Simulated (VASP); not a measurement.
The system is CdS.

```
Cd S
1.0
     2.91225   -2.91225    0.00000
     0.00000    0.00000    5.82449
    -2.91225   -2.91225    0.00000
Cd S
2 2
Cartesian
  0.0000 0.0000 0.0000
  0.0000 -2.9122 2.9122
  -1.4561 -1.4561 1.4561
  1.4561 -1.4561 4.3684
```

Base run:

| Property | Result |
| --- | --- |
| Program | VASP 6.6.1 |
| Functional | PBEsol |
| Potentials or basis | VASP PAW PBE potentials, release 64 (Cd, S) |
| Cutoff | 400 eV |
| k mesh | 6 × 4 × 6 |
| Occupations | fermi-dirac, width 0.05 eV |
| Spin | no spin polarisation |

Its results: band gap on the k mesh 1.01 eV; pressure 0.0 GPa.

Question: The run is repeated on the same cell with these changes: functional from PBEsol to r2SCAN; cutoff from 400 eV to 440 eV; k mesh from 6 × 4 × 6 to 4 × 3 × 4. What comes out?

Answer: Band gap on the k mesh 1.60 eV; pressure 2.0 GPa.

Several settings changed at once.

Caveats: the PAW data sets were made with another functional, which shifts forces and pressure a little.

Wall-clock times with 4 atoms in the input: PBEsol single point, 64 s on one MPI rank of AMD EPYC (Zen 3); r2SCAN single point, 1.7 min on one MPI rank of Intel Xeon 8481C. The times give a sense of scale, and aren't a controlled comparison. The hosts were shared with other jobs.
